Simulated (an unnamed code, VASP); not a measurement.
## Two plane-wave programs on Ta2N

Contents of INCAR:

```
SYSTEM = Ta2N
ALGO     = Normal         ! electronic algorithm
EDIFF    = 1E-6           ! SCF threshold, eV
ENCUT    = 520            ! plane-wave cutoff, eV
GGA      = PS             ! functional
ISIF     = 2              ! what is computed and relaxed
ISMEAR   = 0              ! smearing method
LASPH    = .TRUE.         ! aspherical terms in the spheres
LCHARG   = .TRUE.         ! write CHGCAR
LELF     = .TRUE.         ! ELF
LREAL    = .FALSE.        ! projectors in reciprocal space
LVHAR    = .TRUE.       
LWAVE    = .FALSE.        ! write WAVECAR
NBANDS   = 20             ! bands
NELM     = 80             ! most SCF steps
PREC     = Accurate       ! precision mode
SIGMA    = 0.15           ! smearing width, eV
```

Contents of KPOINTS:

```
k-points
0
G
  18 18 10
  0 0 0
```

The input POSCAR:

```
Ta2N
1.0
    3.0786153869      0.0000000000      0.0000000000
   -1.5393076935      2.6661591336      0.0000000000
    0.0000000000      0.0000000000      4.8232571780
Ta N
2 1
Direct
    0.5942084391      0.2802902293      0.7669883256
    0.3333333333      0.6666666667      0.2537445519
    0.0000000000      0.0000000000      0.0000000000
```

Input for the unnamed code:

```yaml
crystal:
  lattice:
    - [3.0786153869, 0.0, 0.0]
    - [-1.5393076935, 2.6661591336, 0.0]
    - [0.0, 0.0, 4.823257178]
  atoms:
    - { symbol: Ta, position: [0.5942084391, 0.2802902293, 0.7669883256] }
    - { symbol: Ta, position: [0.3333333333, 0.6666666667, 0.2537445519] }
    - { symbol: "N", position: [0.0, 0.0, 0.0] }
basis:
  ecutwfc: 420
kpoints:
  mp_grid: { grid: [18, 18, 10] }
hamiltonian:
  xc: pbesol
scf:
  occupations: { method: gaussian, width: 0.15 }
output:
  forces: true
  stress: true
  eigenvalues: true
```

Alike in both runs: task single point; functional PBEsol; k mesh 18 × 18 × 10; occupations gaussian, width 0.15 eV; no spin polarisation.

|  | VASP | unnamed code |
| --- | --- | --- |
| version | VASP 6.6.1 | unnamed code |
| potentials or method | VASP PAW PBE potentials, release 64 (Ta_pv, N) | scalar-relativistic, plane waves, PAW |
| plane-wave cutoff (eV) | 520 | 420 |
| valence electrons in the cell | 27 | 31 |

The unnamed code gave:

* gap on the k mesh at the Fermi level (eV): none
* pressure (GPa): 7.3
* traceless stress, the component that is largest in VASP (GPa): -7.73
* rms of the force components (eV/Å): 1.540

Task: Estimate VASP's values.

Result: gap on the k mesh at the Fermi level (eV): none; pressure (GPa): 8.0; traceless stress, the component that is largest in VASP (GPa): -7.90; rms of the force components (eV/Å): 1.580.

VASP's potentials were made for PBE, not for PBEsol. Atom by atom the forces differ by 0.042 eV/Å (rms over components). A gap of «none» marks a metal or a gap that the smearing closes. VASP's potentials hold 27 valence electrons a cell and the unnamed code's 31, so a difference there can come from the potentials and not from the codes.

Spin-orbit coupling is off throughout.

Run times:

|  | unnamed code | VASP |
| --- | --- | --- |
| wall time | 24 s | not given |
| run on | 2 threads | 1 core |
| processor | Intel Xeon 6975P-C (Granite Rapids) | Intel Xeon 8259CL |
| launch command | `dft run input.yaml --threads 2 --pin off --max-ram 5120MiB --backend cpu --events-out ev --progress --plain --runs-dir out` | `mpirun -np 1 vasp_std > vasp.out` |

Each run was timed once on a host shared with other jobs, which can slow it. A time includes anything else that the run computed. The unnamed code was a development build. These times show the scale of the cost.
